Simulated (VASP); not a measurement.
# BaTiO3 in VASP: single point with PBE+D3(BJ)

Aim: the single point of BaTiO3 with PBE+D3(BJ).

All numbers are computed with VASP 6.6.1; they aren't measurements. Logs are shortened: lines on timing, memory, paths and dates and some standing lists are left out, and cuts for length are marked.

### 1 The cell of the first run

The cell holds a slab with vacuum, 40 atoms: a = 7.947 Å, b = 7.947 Å, c = 23.228 Å, α = 90.00°, β = 90.00°, γ = 90.00°.

### 2 Single point, PBE+D3(BJ)

INCAR reads:

```
SYSTEM = BaTiO3
PREC = Accurate
ENCUT = 520
EDIFF = 1E-7
ISMEAR = 0
SIGMA = 0.05
LREAL = Auto
LASPH = .True.
NELM = 100
ALGO = Normal
ISIF = 2
LWAVE = .False.
LCHARG = .False.
LDIPOL = .True.
IDIPOL = 3
DIPOL = 0.5 0.5 0.508
GGA = PE
IVDW = 12
NBANDS = 186
LUSENCCL = .False.
```

KPOINTS reads:

```
Automatic mesh
0
Gamma
  4 4 1
  0 0 0
```

POSCAR reads:

```
BaTiO3
1.0
    7.9471348952      0.0000000000      0.0000000000
    0.0000000000      7.9471348952      0.0000000000
    0.0000000000      0.0000000000     23.2279849392
Ba O Ti
8 24 8
Direct
    0.0000000000      0.0000000000      0.3659378987
    0.0000000000      0.5000000000      0.3659378987
    0.5000000000      0.0000000000      0.3659378987
    0.5000000000      0.5000000000      0.3659378987
    0.0000000000      0.0000000000      0.5482222449
    0.0000000000      0.5000000000      0.5482222449
    0.5000000000      0.0000000000      0.5482222449
    0.5000000000      0.5000000000      0.5482222449
    0.2500000000      0.2500000000      0.3721169808
    0.2500000000      0.7500000000      0.3721169808
    0.7500000000      0.2500000000      0.3721169808
    0.7500000000      0.7500000000      0.3721169808
    0.2500000000      0.0000000000      0.4578817980
    0.2500000000      0.5000000000      0.4578817980
    0.7500000000      0.0000000000      0.4578817980
    0.7500000000      0.5000000000      0.4578817980
    0.0000000000      0.2500000000      0.4578817980
    0.0000000000      0.7500000000      0.4578817980
    0.5000000000      0.2500000000      0.4578817980
    0.5000000000      0.7500000000      0.4578817980
    0.2500000000      0.2500000000      0.5445820233
    0.2500000000      0.7500000000      0.5445820233
    0.7500000000      0.2500000000      0.5445820233
    0.7500000000      0.7500000000      0.5445820233
    0.2500000000      0.0000000000      0.6303909093
    0.2500000000      0.5000000000      0.6303909093
    0.7500000000      0.0000000000      0.6303909093
    0.7500000000      0.5000000000      0.6303909093
    0.0000000000      0.2500000000      0.6303909093
    0.0000000000      0.7500000000      0.6303909093
    0.5000000000      0.2500000000      0.6303909093
    0.5000000000      0.7500000000      0.6303909093
    0.2500000000      0.2500000000      0.4510547085
    0.2500000000      0.7500000000      0.4510547085
    0.7500000000      0.2500000000      0.4510547085
    0.7500000000      0.7500000000      0.4510547085
    0.2500000000      0.2500000000      0.6244073628
    0.2500000000      0.7500000000      0.6244073628
    0.7500000000      0.2500000000      0.6244073628
    0.7500000000      0.7500000000      0.6244073628
```

Potentials or basis: VASP PAW PBE potentials, release 64 (Ba_sv, O, Ti_sv).

Command:

```
$ cat potpaw_PBE.64/Ba_sv/POTCAR potpaw_PBE.64/O/POTCAR potpaw_PBE.64/Ti_sv/POTCAR > POTCAR
$ mpirun -np 1 vasp_std > vasp.out
```

OUTCAR:

```text
SYSTEM = BaTiO3
   PREC = Accurate
   ENCUT = 520
   EDIFF = 1E-7
   ISMEAR = 0
   LREAL = Auto
   LASPH = .True.
   NELM = 100
   ISIF = 2
   GGA = PE
   IVDW = 12
 IVDW          = 12

 ion  position               nearest neighbor table
   1  0.000  0.000  0.366-   9 2.81  10 2.81  11 2.81  12 2.81  13 2.92  15 2.92  17 2.92  18 2.92
                            33 3.44  34 3.44  35 3.44  36 3.44   2 3.97   3 3.97   2 3.97   3 3.97
   2  0.000  0.500  0.366-   9 2.81  10 2.81  11 2.81  12 2.81  14 2.92  16 2.92  17 2.92  18 2.92
                            33 3.44  34 3.44  35 3.44  36 3.44   1 3.97   4 3.97   1 3.97   4 3.97
   3  0.500  0.000  0.366-   9 2.81  10 2.81  11 2.81  12 2.81  13 2.92  15 2.92  19 2.92  20 2.92
                            33 3.44  34 3.44  35 3.44  36 3.44   1 3.97   4 3.97   4 3.97   1 3.97
   4  0.500  0.500  0.366-   9 2.81  10 2.81  11 2.81  12 2.81  14 2.92  16 2.92  19 2.92  20 2.92
                            33 3.44  34 3.44  35 3.44  36 3.44   2 3.97   3 3.97   3 3.97   2 3.97
   5  0.000  0.000  0.548-  25 2.76  27 2.76  29 2.76  30 2.76  21 2.81  22 2.81  23 2.81  24 2.81
                            13 2.89  15 2.89  17 2.89  18 2.89  37 3.32  38 3.32  39 3.32  40 3.32
   6  0.000  0.500  0.548-  26 2.76  28 2.76  29 2.76  30 2.76  21 2.81  22 2.81  23 2.81  24 2.81
                            14 2.89  16 2.89  17 2.89  18 2.89  37 3.32  38 3.32  39 3.32  40 3.32
   7  0.500  0.000  0.548-  25 2.76  27 2.76  31 2.76  32 2.76  21 2.81  22 2.81  23 2.81  24 2.81
                            13 2.89  15 2.89  19 2.89  20 2.89  37 3.32  38 3.32  39 3.32  40 3.32
   8  0.500  0.500  0.548-  26 2.76  28 2.76  31 2.76  32 2.76  21 2.81  22 2.81  23 2.81  24 2.81
                            14 2.89  16 2.89  19 2.89  20 2.89  37 3.32  38 3.32  39 3.32  40 3.32
   9  0.250  0.250  0.372-  33 1.83   2 2.81   3 2.81   4 2.81   1 2.81
[... 46 lines left out ...]
 A1 = (   7.9471348952,   0.0000000000,   0.0000000000)
 A2 = (   0.0000000000,   7.9471348952,   0.0000000000)
 A3 = (   0.0000000000,   0.0000000000,  23.2279849392)

Analysis of symmetry for initial positions (statically):
=====================================================================
 Subroutine PRICEL returns following result:

  LATTYP: Found a simple tetragonal cell.
 ALAT       =     3.9735674476
 C/A-ratio  =     5.8456249316

  Lattice vectors:

 A1 = (   3.9735674476,   0.0000000000,   0.0000000000)
 A2 = (   0.0000000000,   3.9735674476,   0.0000000000)
 A3 = (   0.0000000000,   0.0000000000,  23.2279849392)

   4 primitive cells build up your supercell.

 Routine SETGRP: Setting up the symmetry group for a
 simple tetragonal supercell.

 Subroutine GETGRP returns: Found  8 space group operations
 (whereof  8 operations were pure point group operations)
 out of a pool of 16 trial point group operations.

The static configuration has the point symmetry C_4v.
[... 138 lines left out ...]
   IALGO  =     38    algorithm
   IMIX   =      4    mixing-type and parameters
     AMIX     =   0.40;   BMIX     =  1.00
     AMIX_MAG =   1.60;   BMIX_MAG =  1.00
  volume/ion in A,a.u.               =      36.68       247.50
  Fermi-wavevector in a.u.,A,eV,Ry     =   0.985479  1.862285 13.213547  0.971168
  Thomas-Fermi vector in A             =   2.116789
   LORBIT       =      0    0 simple, 1 ext, 2 COOP (PROOUT), +10 PAW based schemes
   GGA     = PE    functional components
   LHFCALC =     F    Hartree Fock is set to
   AEXX    =    0.0000 exact exchange contribution
   IVDW    =    12    specifies the selected vdW correction
   LEPSILON=     F    determine dielectric tensor
   LRPA    =     F    only Hartree local field effects (RPA)
 non-spin polarized calculation
 Gauss-broadening in eV      SIGMA  =   0.05
  energy-cutoff  :      520.00
  volume of cell :     1467.01
 maximum number of plane-waves:     39566
 NGX is ok and might be reduce to    60

 number of electron     319.9999888 magnetization

 dipolmoment           0.000000      0.000000      1.413895 electrons x Angstroem

 Free energy of the ion-electron system (eV)
  ---------------------------------------------------
  ext. energy  EPLUGINS =         0.00000000
  ---------------------------------------------------
  free energy    TOTEN  =      -311.85927718 eV

  energy without entropy =     -311.84587143  energy(sigma->0) =     -311.85257430

 E-fermi :  -0.6187     XC(G=0):  -4.7786

 val. band max:       -0.6304777182   @ k =   0.2500   0.0000   0.0000
 cond. band min:      -0.6070529865   @ k =   0.2500   0.0000   0.0000
 fundamental gap:      0.0234247317
 Fermi energy:        -0.6187394274

 k-point     1 :       0.0000    0.0000    0.0000
  band No.  band energies     occupation
      1     -58.5615      2.00000
      2     -58.5603      2.00000
      3     -58.5603      2.00000
      4     -58.5592      2.00000
      5     -57.5713      2.00000
      6     -57.5702      2.00000
[... 1039 lines left out ...]
    171       1.1157      0.00000
    172       1.1157      0.00000
 [bands above 172 left out]

------------------------ aborting loop because EDIFF is reached ----------------------------------------

 vacuum level on the upper side and lower side of the slab       (xc-potential included)         1.670        -2.446

 Edisp (eV)   -7.45055

 E8    (eV) :    -3.4683

  FORCE on cell =-STRESS in cart. coord.  units (eV):
  Direction    XX          YY          ZZ          XY          YZ          ZX
  --------------------------------------------------------------------------------------
  -------------------------------------------------------------------------------------
  Total     -11.59729   -11.59729     2.59549     0.00000     0.00000     0.00000
  in kB     -12.66585   -12.66585     2.83464     0.00000     0.00000     0.00000
  external pressure =       -7.50 kB  Pullay stress =        0.00 kB

 VOLUME and BASIS-vectors are now :
 -----------------------------------------------------------------------------
  energy-cutoff  :      520.00
  volume of cell :     1467.01
      direct lattice vectors                 reciprocal lattice vectors
     7.947134895  0.000000000  0.000000000     0.125831512  0.000000000  0.000000000
     0.000000000  7.947134895  0.000000000     0.000000000  0.125831512  0.000000000
     0.000000000  0.000000000 23.227984939     0.000000000  0.000000000  0.043051517

 POSITION                                       TOTAL-FORCE (eV/Angst)
 -----------------------------------------------------------------------------------
      0.00000      0.00000      8.50000        -0.000000      0.000000      1.337572
      0.00000      3.97357      8.50000        -0.000000     -0.000000      1.337572
      3.97357      0.00000      8.50000        -0.000000     -0.000000      1.337572
      3.97357      3.97357      8.50000        -0.000000      0.000000      1.337572
      0.00000      0.00000     12.73410        -0.000000      0.000000     -0.081648
      0.00000      3.97357     12.73410        -0.000000      0.000000     -0.081648
[... 32 lines left out ...]
      5.96035      1.98678     14.50372        -0.000000      0.000000      0.103505
      5.96035      5.96035     14.50372        -0.000000     -0.000000      0.103505
 -----------------------------------------------------------------------------------
    total drift:                                0.000000     -0.000000     -0.061650

  FREE ENERGIE OF THE ION-ELECTRON SYSTEM (eV)
  ---------------------------------------------------
  free  energy   TOTEN  =      -319.3098284408 eV

  energy  without entropy=     -319.2964226938  energy(sigma->0) =     -319.30312557

 vacuum level on the upper side and lower side of the slab         4.874         0.666
```

Wall time 7.1 min (1 × NVIDIA H100 80GB with 1 thread of AMD EPYC 7R13 (Zen 3), shared host); peak memory 2.5 GiB.

What came out:

```yaml
Free_energy: -319.3098 eV
Largest_force: 2.265 eV/Å
Band_gap_on_the_k_mesh: 0.02 eV
Dispersion_energy_per_atom: -0.186 eV
```

Forces on the atoms (eV/Å):
```
Ba   0.000  0.000  1.338
Ba   0.000  0.000  1.338
Ba   0.000  0.000  1.338
Ba   0.000  0.000  1.338
Ba   0.000  0.000 -0.082
Ba   0.000  0.000 -0.082
Ba   0.000  0.000 -0.082
Ba   0.000  0.000 -0.082
O    0.000  0.000 -1.601
O    0.000  0.000 -1.601
O    0.000  0.000 -1.601
O    0.000  0.000 -1.601
O    0.000  0.000 -1.071
O    0.000  0.000 -1.071
O    0.000  0.000 -1.071
O    0.000  0.000 -1.071
O    0.000  0.000 -1.071
O    0.000  0.000 -1.071
O    0.000  0.000 -1.071
O    0.000  0.000 -1.071
O    0.000  0.000 -0.059
O    0.000  0.000 -0.059
O    0.000  0.000 -0.059
O    0.000  0.000 -0.059
O    0.000  0.000  0.089
O    0.000  0.000  0.089
O    0.000  0.000  0.089
O    0.000  0.000  0.089
O    0.000  0.000  0.089
O    0.000  0.000  0.089
O    0.000  0.000  0.089
O    0.000  0.000  0.089
Ti   0.000  0.000  2.265
Ti   0.000  0.000  2.265
Ti   0.000  0.000  2.265
Ti   0.000  0.000  2.265
Ti   0.000  0.000  0.104
Ti   0.000  0.000  0.104
Ti   0.000  0.000  0.104
Ti   0.000  0.000  0.104
```

Caveat: spin-orbit coupling is left out, which moves the levels of the heavy elements.
